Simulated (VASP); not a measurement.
# CoSn (P6/mmm) in VASP: notebook, part 2 of 3

VASP 6.6.1. The steps go on from the part before.

## (3) Single point, PBE (equal strain along all axes, cell held: -2.0 %)

Contents of INCAR:

```
SYSTEM = CoSn
PREC = Accurate
ENCUT = 520
EDIFF = 1E-6
ISMEAR = 0
SIGMA = 0.1
LREAL = .False.
LASPH = .True.
NELM = 60
ALGO = Fast
ISIF = 2
LWAVE = .False.
LCHARG = .False.
GGA = PE
NBANDS = 44
```

Contents of KPOINTS:

```
Automatic mesh
0
Gamma
  12 12 8
  0 0 0
```

Contents of POSCAR:

```
CoSn
1.0
    5.1906533706      0.0000000000      0.0000000000
   -2.5953266853      4.4952376812      0.0000000000
    0.0000000000      0.0000000000      4.1456819303
Co Sn
3 3
Direct
    0.0000000000      0.5000000000      0.0000000000
    0.5000000000      0.5000000000      0.0000000000
    0.5000000000      0.0000000000      0.0000000000
    0.6666666667      0.3333333333      0.5000000000
    0.3333333333      0.6666666667      0.5000000000
    0.0000000000      0.0000000000      0.0000000000
```

Potentials or basis: VASP PAW PBE potentials, release 64 (Co, Sn_d).

Command:

```
$ cat potpaw_PBE.64/Co/POTCAR potpaw_PBE.64/Sn_d/POTCAR > POTCAR
$ mpirun -np 1 vasp_std > vasp.out
```

OUTCAR:

```text
SYSTEM = CoSn
   PREC = Accurate
   ENCUT = 520
   EDIFF = 1E-6
   ISMEAR = 0
   LREAL = .False.
   LASPH = .True.
   NELM = 60
   ISIF = 2
   GGA = PE

 ion  position               nearest neighbor table
   1  0.000  0.500  0.000-   4 2.56   5 2.56   4 2.56   5 2.56   2 2.60   2 2.60   6 2.60   6 2.60
                             3 2.60   3 2.60
   2  0.500  0.500  0.000-   4 2.56   5 2.56   4 2.56   5 2.56   1 2.60   1 2.60   6 2.60   3 2.60
                             3 2.60   6 2.60
   3  0.500  0.000  0.000-   4 2.56   5 2.56   4 2.56   5 2.56   6 2.60   6 2.60   1 2.60   2 2.60
                             2 2.60   1 2.60
   4  0.667  0.333  0.500-   1 2.56   1 2.56   3 2.56   3 2.56   2 2.56   2 2.56   5 3.00   5 3.00
                             5 3.00   6 3.64   6 3.64   6 3.64   6 3.64   6 3.64   6 3.64
   5  0.333  0.667  0.500-   1 2.56   1 2.56   3 2.56   3 2.56   2 2.56   2 2.56   4 3.00   4 3.00
                             4 3.00   6 3.64   6 3.64   6 3.64   6 3.64   6 3.64   6 3.64
   6  0.000  0.000  0.000-   3 2.60   3 2.60   1 2.60   1 2.60   2 2.60   2 2.60   5 3.64   4 3.64
                             5 3.64   4 3.64   4 3.64   5 3.64   5 3.64   4 3.64   5 3.64   5 3.64

  LATTYP: Found a hexagonal cell.
 ALAT       =     5.1906533706
 C/A-ratio  =     0.7986820992

  Lattice vectors:

 A1 = (   5.1906533706,   0.0000000000,   0.0000000000)
 A2 = (  -2.5953266853,   4.4952376812,   0.0000000000)
 A3 = (   0.0000000000,   0.0000000000,   4.1456819303)

Analysis of symmetry for initial positions (statically):
=====================================================================
 Subroutine PRICEL returns:
 Original cell was already a primitive cell.

 Routine SETGRP: Setting up the symmetry group for a
 hexagonal supercell.

 Subroutine GETGRP returns: Found 24 space group operations
 (whereof 24 operations were pure point group operations)
 out of a pool of 24 trial point group operations.

The static configuration has the point symmetry D_6h.

Analysis of symmetry for dynamics (positions and initial velocities):
[... 144 lines left out ...]
   GGA     = PE    functional components
   LHFCALC =     F    Hartree Fock is set to
   AEXX    =    0.0000 exact exchange contribution
   IVDW    =     0    specifies the selected vdW correction
   LEPSILON=     F    determine dielectric tensor
   LRPA    =     F    only Hartree local field effects (RPA)
 non-spin polarized calculation
 RMM-DIIS sequential band-by-band and
 Gauss-broadening in eV      SIGMA  =   0.10
  energy-cutoff  :      520.00
  volume of cell :       96.73
 maximum number of plane-waves:      2631
 NGX is ok and might be reduce to    40
   NGX = 19   NGY = 19   NGZ = 15

 number of electron      68.9999984 magnetization

 Free energy of the ion-electron system (eV)
  ---------------------------------------------------
  ext. energy  EPLUGINS =         0.00000000
  ---------------------------------------------------
  free energy    TOTEN  =       -33.10252856 eV

  energy without entropy =      -33.09119313  energy(sigma->0) =      -33.09686085

 E-fermi :  10.5937     XC(G=0): -12.0257

 val. band max:       10.5837738993   @ k =   0.3333  -0.0000   0.1250
 cond. band min:      10.6207249300   @ k =   0.0833   0.0833   0.5000
 fundamental gap:      0.0369510308
 Fermi energy:        10.5937339272

 k-point     1 :       0.0000    0.0000    0.0000
  band No.  band energies     occupation
      1     -10.9265      2.00000
      2     -10.8104      2.00000
      3     -10.8104      2.00000
      4     -10.8087      2.00000
      5     -10.8087      2.00000
      6     -10.7226      2.00000
[... 1117 lines left out ...]
     43      15.6241      0.00000
     44      17.3881      0.00000

 [... further k-points ...]

------------------------ aborting loop because EDIFF is reached ----------------------------------------

  FORCE on cell =-STRESS in cart. coord.  units (eV):
  Direction    XX          YY          ZZ          XY          YZ          ZX
  --------------------------------------------------------------------------------------
  -------------------------------------------------------------------------------------
  Total        5.3161352      5.3161352      5.2693704      0.0000000     -0.0000000     -0.0000000
  in kB       88.0513321     88.0513321     87.2767659      0.0000000     -0.0000000     -0.0000000
  external PRESSURE =      87.7931434 kB  Pullay stress =       0.0000000 kB

 VOLUME and BASIS-vectors are now :
 -----------------------------------------------------------------------------
  energy-cutoff  :      520.00
  volume of cell :       96.73
      direct lattice vectors                 reciprocal lattice vectors
     5.190653371  0.000000000  0.000000000     0.192653974  0.111228824  0.000000000
    -2.595326685  4.495237681  0.000000000     0.000000000  0.222457648  0.000000000
     0.000000000  0.000000000  4.145681930     0.000000000  0.000000000  0.241214839

 POSITION                                       TOTAL-FORCE (eV/Angst)
 -----------------------------------------------------------------------------------
     -1.29766      2.24762      0.00000        -0.000000      0.000000      0.000000
      1.29766      2.24762      0.00000        -0.000000      0.000000      0.000000
      2.59533      0.00000      0.00000        -0.000000      0.000000      0.000000
      2.59533      1.49841      2.07284         0.000000      0.000000     -0.000000
     -0.00000      2.99683      2.07284         0.000000     -0.000000      0.000000
      0.00000      0.00000      0.00000        -0.000000      0.000000      0.000000
 -----------------------------------------------------------------------------------
    total drift:                               -0.000000      0.000000     -0.000000

  FREE ENERGIE OF THE ION-ELECTRON SYSTEM (eV)
  ---------------------------------------------------
  free  energy   TOTEN  =       -33.1025285607 eV

  energy  without entropy=      -33.0911931344  energy(sigma->0) =      -33.09686085
```

It took 4.3 min on 1 thread of Intel Xeon 6975P-C (Granite Rapids), shared host; peak memory 0.44 GiB.

Results:

* Free energy: -33.1025 eV
* Pressure: 8.8 GPa
* Band gap on the k mesh: zero (an odd number of electrons rules out a gap without spin polarisation)

Levels at points of the mesh, in eV from the Fermi level:
```csv
k point,band 32,band 33,band 34,band 35,band 36,band 37
"(0.00, 0.00, 0.00)",-0.45,-0.41,-0.41,0.57,0.74,1.48
"(0.50, 0.00, 0.00)",-0.43,-0.43,0.79,1.08,1.85,1.89
"(0.00, 0.00, 0.50)",-0.53,-0.51,-0.51,-0.40,-0.40,-0.16
"(0.50, 0.00, 0.50)",-0.71,-0.51,-0.45,-0.41,-0.10,0.46
```

Caveat: the cell differs from its parent crystal (equal strain along all axes, cell held: -2.0 %); the cell stands under pressure; spin-orbit coupling is left out, which moves the levels of the heavy elements; the run has no spin polarisation.

## (4) Relaxation of cell and atoms, PBE, target pressure -2 GPa, at which the enthalpy is minimised

This run uses another cell than the first one, of 17.46 Å³/atom.

Contents of INCAR:

```
SYSTEM = CoSn
PREC = Accurate
ENCUT = 600
EDIFF = 1E-7
ISMEAR = 0
SIGMA = 0.1
LREAL = .False.
LASPH = .True.
NELM = 60
ALGO = Fast
ISIF = 3
LWAVE = .False.
LCHARG = .False.
GGA = PE
IBRION = 2
NSW = 70
EDIFFG = -0.008
PSTRESS = -20.0
```

Contents of KPOINTS:

```
regular mesh
0
Gamma
  12 12 8
  0 0 0
```

POSCAR, as its differences from that of step 3:

```diff
@@ -2,5 +2,5 @@
 1.0
-    5.1906533706      0.0000000000      0.0000000000
-   -2.5953266853      4.4952376812      0.0000000000
-    0.0000000000      0.0000000000      4.1456819303
+    5.3302625446      0.0000000000      0.0000000000
+   -2.6651312723      4.6161427724      0.0000000000
+    0.0000000000      0.0000000000      4.2571853269
 Co Sn
```

Potentials or basis: VASP PAW PBE potentials, release 64 (Co, Sn_d).

Command:

```
$ cat potpaw_PBE.64/Co/POTCAR potpaw_PBE.64/Sn_d/POTCAR > POTCAR
$ mpirun -np 1 vasp_std > vasp.out
```

OUTCAR:

```text
SYSTEM = CoSn
   PREC = Accurate
   ENCUT = 600
   EDIFF = 1E-7
   ISMEAR = 0
   LREAL = .False.
   LASPH = .True.
   NELM = 60
   ISIF = 3
   GGA = PE
   IBRION = 2
   NSW = 70
   EDIFFG = -0.008
   PSTRESS = -20.0

 ion  position               nearest neighbor table
   1  0.000  0.500  0.000-   4 2.63   5 2.63   4 2.63   5 2.63   3 2.67   6 2.67   6 2.67   3 2.67
                             2 2.67   2 2.67
   2  0.500  0.500  0.000-   4 2.63   5 2.63   4 2.63   5 2.63   3 2.67   6 2.67   3 2.67   6 2.67
                             1 2.67   1 2.67
   3  0.500  0.000  0.000-   4 2.63   5 2.63   4 2.63   5 2.63   1 2.67   2 2.67   2 2.67   1 2.67
                             6 2.67   6 2.67
   4  0.667  0.333  0.500-   3 2.63   3 2.63   1 2.63   1 2.63   2 2.63   2 2.63   5 3.08   5 3.08
                             5 3.08   6 3.74   6 3.74   6 3.74   6 3.74   6 3.74   6 3.74
   5  0.333  0.667  0.500-   3 2.63   3 2.63   1 2.63   1 2.63   2 2.63   2 2.63   4 3.08   4 3.08
                             4 3.08   6 3.74   6 3.74   6 3.74   6 3.74   6 3.74   6 3.74
[... 291 lines left out ...]

 E-fermi :   9.5345     XC(G=0): -11.6228

 val. band max:        9.5165796247   @ k =   0.3333   0.0000   0.1250
 cond. band min:       9.5625786419   @ k =   0.2500   0.0000   0.0000
 fundamental gap:      0.0459990172
 Fermi energy:         9.5344582505

 k-point     1 :       0.0000    0.0000    0.0000
  band No.  band energies     occupation
      1     -11.9695      2.00000
      2     -11.8585      2.00000
      3     -11.8585      2.00000
      4     -11.8170      2.00000
      5     -11.8170      2.00000
      6     -11.7166      2.00000
[... 1045 lines left out ...]
     40      12.9387      0.00000
     41      13.6874      0.00000

 [... further k-points ...]

------------------------ aborting loop because EDIFF is reached ----------------------------------------

  FORCE on cell =-STRESS in cart. coord.  units (eV):
  Direction    XX          YY          ZZ          XY          YZ          ZX
  --------------------------------------------------------------------------------------
  -------------------------------------------------------------------------------------
  Total       -1.2842935     -1.2842935     -1.3062624      0.0000000      0.0000000      0.0000000
  in kB      -19.7120376    -19.7120376    -20.0492294      0.0000000      0.0000000      0.0000000
  external PRESSURE =       0.1755652 kB  Pullay stress =     -20.0000000 kB
[... 25 lines left out ...]
  energy  without entropy=      -33.2365252819  energy(sigma->0) =      -33.24287470

  enthalpy is  TOTEN    =       -34.5522791229 eV   P V=       -1.3030549988

 reached required accuracy - stopping structural energy minimisation
```

OSZICAR:

```text
N       E                     dE             d eps       ncg     rms          rms(c)
DAV:   1     0.724208117910E+03    0.72421E+03   -0.35074E+04  7848   0.289E+03
[... 36 lines left out ...]
RMM:   4    -0.332492605478E+02    0.71409E-03   -0.17748E-03  8508   0.357E-01    0.443E-02
RMM:   5    -0.332492336177E+02    0.26930E-04   -0.24070E-04 11258   0.115E-01    0.205E-02
RMM:   6    -0.332492237140E+02    0.99037E-05   -0.53263E-05 10430   0.510E-02    0.108E-02
RMM:   7    -0.332492231130E+02    0.60096E-06   -0.13105E-05 10488   0.228E-02    0.325E-03
RMM:   8    -0.332492237588E+02   -0.64579E-06   -0.34043E-06 10624   0.129E-02    0.129E-03
RMM:   9    -0.332492240690E+02   -0.31024E-06   -0.10250E-06  6751   0.580E-03    0.450E-04
RMM:  10    -0.332492241241E+02   -0.55022E-07   -0.24312E-07  5344   0.371E-03
   3 F= -.34552279E+02 E0= -.34545930E+02  d E =-.456402E-03
```

CONTCAR:

```text
CoSn
   1.00000000000000
     5.3244813949911816    0.0000000000000000    0.0000000000000000
    -2.6622406974955908    4.6111361499766499   -0.0000000000000000
    -0.0000000000000000    0.0000000000000000    4.2516555626189216
  Co              Sn
     3     3
Direct
     0.0000000000000000    0.5000000000000000    0.0000000000000000
     0.5000000000000000    0.5000000000000000    0.0000000000000000
     0.5000000000000000    1.0000000000000000    0.0000000000000000
     0.6666666667000030    0.3333333332999970    0.5000000000000000
     0.3333333332999970    0.6666666667000030    0.5000000000000000
     0.0000000000000000    1.0000000000000000    0.0000000000000000

  0.00000000E+00  0.00000000E+00  0.00000000E+00
  0.00000000E+00  0.00000000E+00  0.00000000E+00
  0.00000000E+00  0.00000000E+00  0.00000000E+00
  0.00000000E+00  0.00000000E+00  0.00000000E+00
  0.00000000E+00  0.00000000E+00  0.00000000E+00
  0.00000000E+00  0.00000000E+00  0.00000000E+00
```

Run time: 15 min. Hardware: 1 thread of Intel Xeon 6975P-C (Granite Rapids), shared host; peak memory 0.57 GiB.

Results:

* Free energy: -33.2492 eV
* Relaxed volume: 17.40 Å³/atom
* Relaxed cell: a = 5.324 Å, b = 5.324 Å, c = 4.252 Å, α = 90.00°, β = 90.00°, γ = 120.00°
* Space group after relaxing (to 0.1 Å): P6/mmm (No. 191)
* Energy change on relaxing (the run minimises the enthalpy): -0.8 meV/atom
* Ionic steps: 3
* Pressure after relaxing: -2.0 GPa
* Band gap on the k mesh: zero (an odd number of electrons rules out a gap without spin polarisation)

Step by step:
```csv
step,energy change (eV),largest force (eV/Å),pressure (GPa),volume (Å³)
1,0.0000,0.0000,-2.39,104.75
2,-0.0083,0.0000,-1.67,104.10
3,-0.0050,0.0000,-1.98,104.39
```

Final structure:
```
Co Sn
1.0
     5.32448    0.00000    0.00000
    -2.66224    4.61114    0.00000
     0.00000    0.00000    4.25166
Co Sn
3 3
Direct
  0.00000 0.50000 0.00000
  0.50000 0.50000 0.00000
  0.50000 0.00000 0.00000
  0.66667 0.33333 0.50000
  0.33333 0.66667 0.50000
  0.00000 0.00000 0.00000
```

Caveat: the cell is relaxed towards a set pressure, so the run minimises the enthalpy, not the energy; spin-orbit coupling is left out, which moves the levels of the heavy elements; the run has no spin polarisation. Spin polarisation is off, so any magnetic state and its effect on volume and gap are missing.

## (5) Single point, PBE

This run uses another cell than the first one, of 17.13 Å³/atom.

Contents of INCAR:

```
SYSTEM = CoSn
ALGO     = Fast           ! electronic algorithm
EDIFF    = 1E-6           ! SCF threshold, eV
ENCUT    = 520            ! plane-wave cutoff, eV
GGA      = PE             ! functional
ISIF     = 2              ! what is computed and relaxed
ISMEAR   = 0              ! smearing method
LASPH    = .True.         ! aspherical terms in the spheres
LCHARG   = .False.        ! write CHGCAR
LREAL    = .False.        ! projectors in reciprocal space
LWAVE    = .False.        ! write WAVECAR
NBANDS   = 44             ! bands
NELM     = 60             ! most SCF steps
PREC     = Accurate       ! precision mode
SIGMA    = 0.1            ! smearing width, eV
```

Contents of KPOINTS:

```
k-points
0
Gamma
  12 12 8
  0 0 0
```

POSCAR, as its differences from that of step 4:

```diff
@@ -2,5 +2,5 @@
 1.0
-    5.3302625446      0.0000000000      0.0000000000
-   -2.6651312723      4.6161427724      0.0000000000
-    0.0000000000      0.0000000000      4.2571853269
+    5.2965850012      0.0000000000      0.0000000000
+   -2.6482925006      4.5869771644      0.0000000000
+    0.0000000000      0.0000000000      4.2302876765
 Co Sn
```

Command:

```
$ cat potpaw_PBE.64/Co/POTCAR potpaw_PBE.64/Sn_d/POTCAR > POTCAR
$ mpirun -np 1 vasp_std > vasp.out
```

It took 3.5 min on 1 thread of Intel Xeon 6975P-C (Granite Rapids), shared host; peak memory 0.46 GiB.

The run converged. Its results:

- Free energy: -33.2597 eV
- Pressure: -0.1 GPa
- Band gap on the k mesh: zero (an odd number of electrons rules out a gap without spin polarisation)

Levels at points of the mesh, in eV from the Fermi level:
| k point | band 30 | band 31 | band 32 | band 33 | band 34 | band 35 | band 36 | band 37 | band 38 | band 39 |
| --- | --- | --- | --- | --- | --- | --- | --- | --- | --- | --- |
| (0.00, 0.00, 0.00) | -0.43 | -0.42 | -0.42 | -0.39 | -0.39 | 0.51 | 0.60 | 1.36 | 1.36 | 2.93 |
| (0.50, 0.00, 0.00) | -0.91 | -0.62 | -0.40 | -0.40 | 0.72 | 1.01 | 1.65 | 1.79 | 2.45 | 3.30 |
| (0.00, 0.00, 0.50) | -0.90 | -0.90 | -0.48 | -0.47 | -0.47 | -0.38 | -0.38 | -0.11 | 0.52 | 1.21 |
| (0.50, 0.00, 0.50) | -1.16 | -0.92 | -0.67 | -0.47 | -0.41 | -0.38 | -0.13 | 0.45 | 1.25 | 3.91 |

Caveat: spin-orbit coupling is left out, which moves the levels of the heavy elements; the run has no spin polarisation. Spin polarisation is off, so any magnetic state and its effect on volume and gap are missing.

(Part 2 of 3 ends here.)

The gap in the log of VASP goes by the Fermi energy; the results here count the filled bands.